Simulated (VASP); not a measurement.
# TeWSe in VASP: single point with PBEsol

Aim: the single point of TeWSe with PBEsol.

Everything below comes from runs of VASP 6.6.1. Logs are shortened: lines on timing, memory, paths and dates and some standing lists are left out, and cuts for length are marked.

## Step 1: The cell of the first run

The cell holds a slab with vacuum, 3 atoms: a = 3.372 Å, b = 3.372 Å, c = 22.080 Å, α = 90.00°, β = 90.00°, γ = 120.00°.

## Step 2: Single point, PBEsol

INCAR reads:

```
  PREC = Accurate
  ENCUT = 400
  EDIFF = 1E-6
  ISMEAR = 0
  SIGMA = 0.04
  LREAL = False
  LASPH = True
  NELM = 120
  ALGO = Normal
  ISIF = 2
  LWAVE = False
  LCHARG = True
  LDIPOL = True
  IDIPOL = 3
  DIPOL = 0.5 0.5 0.417
  GGA = PS
  LELF = True
  LVHAR = True
  LVACPOTAV = True
  NBANDS = 20
  GGA_COMPAT = False
  NELMDL = -8
```

KPOINTS reads:

```
regular mesh
0
Gamma
  12 12 1
```

POSCAR reads:

```
TeWSe
1.0
    3.3715591198      0.0000000000      0.0000000000
   -1.6857795599      2.9198558481      0.0000000000
    0.0000000000      0.0000000000     22.0800000000
Se W Te
1 1 1
Direct
    0.6666666667      0.3333333333      0.3395321100
    0.3333333333      0.6666666667      0.4130327191
    0.6666666667      0.3333333333      0.4979590372
```

Potentials or basis: VASP PAW PBE potentials, release 64 (Se, W_sv, Te).

On the command line:

```console
$ cat potpaw_PBE.64/Se/POTCAR potpaw_PBE.64/W_sv/POTCAR potpaw_PBE.64/Te/POTCAR > POTCAR
$ mpirun -np 1 vasp_std > vasp.out
```

OUTCAR:

```text
PREC = Accurate
   ENCUT = 400
   EDIFF = 1E-6
   ISMEAR = 0
   LREAL = False
   LASPH = True
   NELM = 120
   ISIF = 2
   GGA = PS
   NELMDL = -8

 ion  position               nearest neighbor table
   1  0.667  0.333  0.340-   2 2.53   2 2.53   2 2.53
   2  0.333  0.667  0.413-   1 2.53   1 2.53   1 2.53   3 2.70   3 2.70   3 2.70
   3  0.667  0.333  0.498-   2 2.70   2 2.70   2 2.70

  LATTYP: Found a hexagonal cell.
 ALAT       =     3.3715591198
 C/A-ratio  =     6.5488989561

  Lattice vectors:

 A1 = (   3.3715591198,   0.0000000000,   0.0000000000)
 A2 = (  -1.6857795599,   2.9198558481,   0.0000000000)
 A3 = (   0.0000000000,   0.0000000000,  22.0800000000)

Analysis of symmetry for initial positions (statically):
=====================================================================
 Subroutine PRICEL returns:
 Original cell was already a primitive cell.

 Routine SETGRP: Setting up the symmetry group for a
 hexagonal supercell.

 Subroutine GETGRP returns: Found  6 space group operations
 (whereof  6 operations were pure point group operations)
 out of a pool of 24 trial point group operations.

The static configuration has the point symmetry C_3v.

Analysis of symmetry for dynamics (positions and initial velocities):
=====================================================================
 Subroutine PRICEL returns:
 Original cell was already a primitive cell.

 Routine SETGRP: Setting up the symmetry group for a
 hexagonal supercell.

 Subroutine GETGRP returns: Found  6 space group operations
 (whereof  6 operations were pure point group operations)
 out of a pool of 24 trial point group operations.

The dynamic configuration has the point symmetry C_3v.

 Subroutine INISYM returns: Found  6 space group operations
 (whereof  6 operations are pure point group operations),
 and found     1 'primitive' translations

----------------------------------------------------------------------------------------

                                     Primitive cell

  volume of cell :     217.3658

  direct lattice vectors                    reciprocal lattice vectors
     3.371559120  0.000000000  0.000000000     0.296598685  0.171241330  0.000000000
    -1.685779560  2.919855848  0.000000000     0.000000000  0.342482661  0.000000000
     0.000000000  0.000000000 22.080000000     0.000000000  0.000000000  0.045289855

  length of vectors
     3.371559120  3.371559120 22.080000000     0.342482661  0.342482661  0.045289855

  position of ions in fractional coordinates (direct lattice)
     0.666666667  0.333333333  0.339532110
     0.333333333  0.666666667  0.413032719
     0.666666667  0.333333333  0.497959037

  ion indices of the primitive-cell ions
   primitive index   ion index
                 1           1
                 2           2
                 3           3

----------------------------------------------------------------------------------------

 KPOINTS: regular mesh

Automatic generation of k-mesh.
 Grid dimensions read from file:
 generate k-points for:   12   12    1

 Generating k-lattice:

  Cartesian coordinates                     Fractional coordinates (reciprocal lattice)
     0.024716557  0.014270111  0.000000000     0.083333333  0.000000000  0.000000000
     0.000000000  0.028540222  0.000000000     0.000000000  0.083333333  0.000000000
     0.000000000  0.000000000  0.045289855     0.000000000  0.000000000  1.000000000

  Length of vectors
     0.028540222  0.028540222  0.045289855

  Shift w.r.t. Gamma in fractional coordinates (k-lattice)
     0.000000000  0.000000000  0.000000000

 Subroutine IBZKPT returns following result:
 ===========================================

 Found     19 irreducible k-points:

 Following reciprocal coordinates:
            Coordinates               Weight
  0.000000  0.000000  0.000000      1.000000
  0.083333  0.000000  0.000000      6.000000
  0.166667  0.000000  0.000000      6.000000
  0.250000  0.000000  0.000000      6.000000
  0.333333  0.000000  0.000000      6.000000
  0.416667  0.000000  0.000000      6.000000
[... 11 lines left out ...]
  0.333333  0.250000  0.000000     12.000000
  0.333333  0.333333  0.000000      2.000000
   k-points           NKPTS =     19   k-points in BZ     NKDIM =     19   number of bands    NBANDS=     20
   number of dos      NEDOS =    301   number of ions     NIONS =      3
   total plane-waves  NPLWV =  82944
   dimension x,y,z NGX =    24 NGY =   24 NGZ =  144
   dimension x,y,z NGXF=    48 NGYF=   48 NGZF=  288
   ions per type =               1   1   1
   NGX,Y,Z   is equivalent  to a cutoff of  11.83, 11.83, 10.84 a.u.
   NGXF,Y,Z  is equivalent  to a cutoff of  23.67, 23.67, 21.68 a.u.
 SYSTEM =  unknown system
   PREC   = accura    normal or accurate (medium, high low for compatibility)
   ISTART =      0    job   : 0-new  1-cont  2-samecut
   ICHARG =      2    charge: 1-file 2-atom 10-const
   ISPIN  =      1    spin polarized calculation?
   LNONCOLLINEAR =      F non collinear calculations
   LSORBIT =      F    spin-orbit coupling
   LASPH  =      T    aspherical Exc in radial PAW
   ENCUT  =  400.0 eV  29.40 Ry    5.42 a.u.   5.50  5.50 36.01*2*pi/ulx,y,z
   NELM   =    120;   NELMIN=  2; NELMDL= -8     # of ELM steps
   EDIFF  = 0.1E-05   stopping-criterion for ELM
   LREAL  =      F    real-space projection
   EDIFFG = 0.1E-04   stopping-criterion for IOM
   NSW    =      0    number of steps for IOM
   IBRION =     -1    ionic relax: 0-MD 1-quasi-New 2-CG
   NFREE  =      0    steps in history (QN), initial steepest desc. (CG)
   ISIF   =      2    stress and relaxation
   ISYM   =      2    0-nonsym 1-usesym 2-fastsym
   POTIM  = 0.5000    time-step for ionic-motion
   TEBEG  =    0.0;   TEEND  =   0.0 temperature during run
   PSTRESS=    0.0 pullay stress
   NELECT =      26.0000    total number of electrons
   NUPDOWN=      -1.0000    fix difference up-down
   EMIN   =  10.00;   EMAX   =-10.00  energy-range for DOS
   EFERMI =   0.00;   METHOD = LEGACY
   ISMEAR =     0;   SIGMA  =   0.04  broadening in eV -4-tet -1-fermi 0-gaus
   EFERMI_NEDOS =   21; number of points for ismear=-14 and -15
   IALGO  =     38    algorithm
   IMIX   =      4    mixing-type and parameters
     AMIX     =   0.40;   BMIX     =  1.00
     AMIX_MAG =   1.60;   BMIX_MAG =  1.00
  volume/ion in A,a.u.               =      72.46       488.95
  Fermi-wavevector in a.u.,A,eV,Ry     =   0.806620  1.524290  8.852433  0.650635
  Thomas-Fermi vector in A             =   1.915086
   LORBIT       =      0    0 simple, 1 ext, 2 COOP (PROOUT), +10 PAW based schemes
   GGA     = PS    functional components
   LHFCALC =     F    Hartree Fock is set to
   AEXX    =    0.0000 exact exchange contribution
   IVDW    =     0    specifies the selected vdW correction
   LEPSILON=     F    determine dielectric tensor
   LRPA    =     F    only Hartree local field effects (RPA)
 non-spin polarized calculation
 Gauss-broadening in eV      SIGMA  =   0.04
  energy-cutoff  :      400.00
  volume of cell :      217.37
 maximum number of plane-waves:      4027
 NGX is ok and might be reduce to    24
   NGX = 11   NGY = 11   NGZ = 73

 number of electron      26.0000003 magnetization

 dipolmoment           0.000000      0.000000     -0.036732 electrons x Angstroem

 Free energy of the ion-electron system (eV)
  ---------------------------------------------------
  ext. energy  EPLUGINS =         0.00000000
  ---------------------------------------------------
  free energy    TOTEN  =       -22.04797730 eV

  energy without entropy =      -22.04797730  energy(sigma->0) =      -22.04797730

 E-fermi :  -0.9617     XC(G=0):  -3.8000

 val. band max:       -1.2980122678   @ k =   0.3333   0.3333   0.0000
 cond. band min:       0.2088248728   @ k =   0.1667   0.1667   0.0000
 fundamental gap:      1.5068371406
 Fermi energy:        -0.9617404102

 k-point     1 :       0.0000    0.0000    0.0000
  band No.  band energies     occupation
      1     -75.1097      2.00000
      2     -39.3730      2.00000
      3     -39.2460      2.00000
      4     -39.2460      2.00000
      5     -15.4882      2.00000
      6     -14.0094      2.00000
[... 12 lines left out ...]
     19       3.5566      0.00000
     20       3.7646      0.00000

 k-point     2 :       0.0833    0.0000    0.0000
  band No.  band energies     occupation
      1     -75.1092      2.00000
      2     -39.3706      2.00000
      3     -39.2582      2.00000
      4     -39.2489      2.00000
      5     -15.3927      2.00000
      6     -13.9324      2.00000
[... 12 lines left out ...]
     19       3.7765      0.00000
     20       3.9280      0.00000

 k-point     3 :       0.1667    0.0000    0.0000
  band No.  band energies     occupation
      1     -75.1079      2.00000
      2     -39.3642      2.00000
      3     -39.2912      2.00000
      4     -39.2567      2.00000
      5     -15.1236      2.00000
      6     -13.7020      2.00000
[... 12 lines left out ...]
     19       4.1714      0.00000
     20       4.3213      0.00000

 k-point     4 :       0.2500    0.0000    0.0000
  band No.  band energies     occupation
      1     -75.1061      2.00000
      2     -39.3554      2.00000
      3     -39.3359      2.00000
      4     -39.2674      2.00000
      5     -14.7355      2.00000
      6     -13.3222      2.00000
[... 12 lines left out ...]
     19       4.6961      0.00000
     20       4.8574      0.00000

 k-point     5 :       0.3333    0.0000    0.0000
  band No.  band energies     occupation
      1     -75.1043      2.00000
      2     -39.3804      2.00000
      3     -39.3464      2.00000
      4     -39.2780      2.00000
      5     -14.3230      2.00000
      6     -12.8181      2.00000
[... 12 lines left out ...]
     19       4.7014      0.00000
     20       5.2576      0.00000

 k-point     6 :       0.4167    0.0000    0.0000
  band No.  band energies     occupation
      1     -75.1029      2.00000
      2     -39.4126      2.00000
      3     -39.3400      2.00000
      4     -39.2857      2.00000
      5     -14.0043      2.00000
      6     -12.3015      2.00000
[... 12 lines left out ...]
     19       4.9121      0.00000
     20       5.3597      0.00000

 k-point     7 :       0.5000    0.0000    0.0000
  band No.  band energies     occupation
      1     -75.1025      2.00000
      2     -39.4244      2.00000
      3     -39.3376      2.00000
      4     -39.2885      2.00000
      5     -13.8835      2.00000
      6     -12.0553      2.00000
[... 12 lines left out ...]
     19       5.1756      0.00000
     20       5.5619      0.00000
[... 162 lines left out ...]
 k-point    15 :       0.3333    0.1667    0.0000
  band No.  band energies     occupation
      1     -75.1025      2.00000
      2     -39.4021      2.00000
      3     -39.3376      2.00000
      4     -39.3113      2.00000
      5     -13.8955      2.00000
      6     -12.1133      2.00000
[... 12 lines left out ...]
     19       5.6076      0.00000
     20       6.3073      0.00000

 k-point    16 :       0.4167    0.1667    0.0000
  band No.  band energies     occupation
      1     -75.1020      2.00000
      2     -39.4099      2.00000
      3     -39.3356      2.00000
      4     -39.3162      2.00000
      5     -13.7909      2.00000
      6     -11.8880      2.00000
[... 12 lines left out ...]
     19       5.9241      0.00000
     20       6.4659      0.00000

 k-point    17 :       0.2500    0.2500    0.0000
  band No.  band energies     occupation
      1     -75.1025      2.00000
      2     -39.3915      2.00000
      3     -39.3376      2.00000
      4     -39.3220      2.00000
      5     -13.8995      2.00000
      6     -12.1314      2.00000
[... 12 lines left out ...]
     19       5.6538      0.00000
     20       5.8924      0.00000

 k-point    18 :       0.3333    0.2500    0.0000
  band No.  band energies     occupation
      1     -75.1018      2.00000
      2     -39.3938      2.00000
      3     -39.3399      2.00000
      4     -39.3344      2.00000
      5     -13.7371      2.00000
      6     -11.7893      2.00000
[... 12 lines left out ...]
     19       5.1935      0.00000
     20       6.4885      0.00000

 k-point    19 :       0.3333    0.3333    0.0000
  band No.  band energies     occupation
      1     -75.1016      2.00000
      2     -39.3801      2.00000
      3     -39.3611      2.00000
      4     -39.3332      2.00000
      5     -13.6787      2.00000
      6     -11.6600      2.00000
[... 12 lines left out ...]
     19       4.6186      0.00000
     20       6.8897      0.00000

------------------------ aborting loop because EDIFF is reached ----------------------------------------

  FORCE on cell =-STRESS in cart. coord.  units (eV):
  Direction    XX          YY          ZZ          XY          YZ          ZX
  --------------------------------------------------------------------------------------
  -------------------------------------------------------------------------------------
  Total        0.2976376      0.2976376      0.0576354      0.0000000      0.0000000      0.0000000
  in kB        2.1938506      2.1938506      0.4248237      0.0000000      0.0000000      0.0000000
  external PRESSURE =       1.6041750 kB  Pullay stress =       0.0000000 kB

 VOLUME and BASIS-vectors are now :
 -----------------------------------------------------------------------------
  energy-cutoff  :      400.00
  volume of cell :      217.37
      direct lattice vectors                 reciprocal lattice vectors
     3.371559120  0.000000000  0.000000000     0.296598685  0.171241330  0.000000000
    -1.685779560  2.919855848  0.000000000     0.000000000  0.342482661  0.000000000
     0.000000000  0.000000000 22.080000000     0.000000000  0.000000000  0.045289855

 POSITION                                       TOTAL-FORCE (eV/Angst)
 -----------------------------------------------------------------------------------
      1.68578      0.97329      7.49687        -0.000000      0.000000     -0.043742
     -0.00000      1.94657      9.11976         0.000000     -0.000000      0.038918
      1.68578      0.97329     10.99494        -0.000000      0.000000      0.004823
 -----------------------------------------------------------------------------------
    total drift:                                0.000000     -0.000000      0.000476

  FREE ENERGIE OF THE ION-ELECTRON SYSTEM (eV)
  ---------------------------------------------------
  free  energy   TOTEN  =       -22.0479773011 eV

  energy  without entropy=      -22.0479773011  energy(sigma->0) =      -22.04797730

 vacuum level on the upper side and lower side of the slab         3.357         4.031
```

Run time: 1.7 min. Hardware: 1 thread of Intel Xeon 8481C, shared host; peak memory 0.3 GiB.

What came out:

* Free energy: -22.0480 eV
* Largest force: 0.044 eV/Å
* Band gap on the k mesh: 1.51 eV (least direct gap 1.54 eV)

Forces in eV/Å, atoms in the order of the input:
```
Se   0.000  0.000 -0.044
W    0.000  0.000  0.039
Te   0.000  0.000  0.005
```

Caveat: the PAW data sets were made with another functional, which shifts forces and pressure a little; spin-orbit coupling is left out, which moves the levels of the heavy elements.
